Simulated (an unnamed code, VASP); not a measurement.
**One calculation of FeNi3, two programs**

INCAR

```
PREC = Accurate
ENCUT = 520
EDIFF = 1E-8
ISMEAR = 0
SIGMA = 0.05
LREAL = False
LASPH = True
NELM = 150
ALGO = Normal
ISIF = 2
LWAVE = False
LCHARG = False
ISPIN = 2
MAGMOM = 3.01 0.73 0.73 0.73
LORBIT = 11
LMAXMIX = 4
GGA = CA
LEFG = True
NBANDS = 31
```

Contents of KPOINTS:

```
regular mesh
0
Gamma
  12 12 12
```

File POSCAR:

```
FeNi3
1.0
    3.5450000000      0.0000000000      0.0000000000
    0.0000000000      3.5450000000      0.0000000000
    0.0000000000      0.0000000000      3.5450000000
Fe Ni
1 3
Direct
    0.0000000000      0.0000000000      0.0000000000
    0.0000000000      0.5000000000      0.5000000000
    0.5000000000      0.0000000000      0.5000000000
    0.5000000000      0.5000000000      0.0000000000
```

Input for the unnamed code:

```yaml
crystal:
  lattice:
    - [3.545, 0.0, 0.0]
    - [0.0, 3.545, 0.0]
    - [0.0, 0.0, 3.545]
  atoms:
    - { symbol: Fe, position: [0.0, 0.0, 0.0], spin: 3.01 }
    - { symbol: Ni, position: [0.0, 0.5, 0.5], spin: 0.73 }
    - { symbol: Ni, position: [0.5, 0.0, 0.5], spin: 0.73 }
    - { symbol: Ni, position: [0.5, 0.5, 0.0], spin: 0.73 }
basis:
  ecutwfc: 420
  ecutrho_ratio: 4
kpoints:
  mp_grid: { grid: [12, 12, 12] }
hamiltonian:
  xc: lda
scf:
  occupations: { method: gaussian, width: 0.05 }
output:
  forces: true
  stress: true
  eigenvalues: true
  populations: true
  efg:
    contact_densities: true
    quadrupole_moments_barn: { Ni: 0.162, Fe: 0.16 }
magnetization:
  spin_polarized: true
```

Alike in both runs: task electric field gradients; functional LDA; k mesh 12 × 12 × 12; occupations gaussian, width 0.05 eV; collinear spin.

|  | VASP | unnamed code |
| --- | --- | --- |
| version | VASP 6.6.1 | unnamed code |
| potentials or method | VASP PAW LDA potentials, release 64 (Fe, Ni) | scalar-relativistic, plane waves, PAW |
| plane-wave cutoff (eV) | 520 | 420 |
| valence electrons in the cell | 38 | 70 |

```csv
,VASP,unnamed code,unnamed code less VASP
gap on the k mesh at the Fermi level (eV),none,none,-
pressure (GPa),-17.2,-17.1,+0.07
net moment per atom (μB),1.17,1.19,+0.021
size of the moment on the site where the two differ most (μB),0.62,0.67,+0.050
size of Vzz on the site where it differs most (V/Å²),0.4,3.3,+2.87
```

LDA's correlation is that of Perdew and Zunger in VASP and of Perdew and Wang (1992) in the unnamed code. Site moments also hang on the region over which each program counts them. A gap of «none» marks a metal or a gap that the smearing closes. VASP's potentials hold 38 valence electrons a cell and the unnamed code's 70, so a difference there can come from the potentials and not from the codes.

Time and hardware:

- unnamed code: 5.8 s of wall time on 2 threads of an AMD EPYC 9R45 (Zen 5), started by `dft run input.yaml --threads 2 --pin off --max-ram 5120MiB --backend cpu --events-out ev --progress --plain --runs-dir out`.

Each run was timed once on a shared host, so it is rough. A run may also have computed things that aren't shown. The unnamed code was a development build.
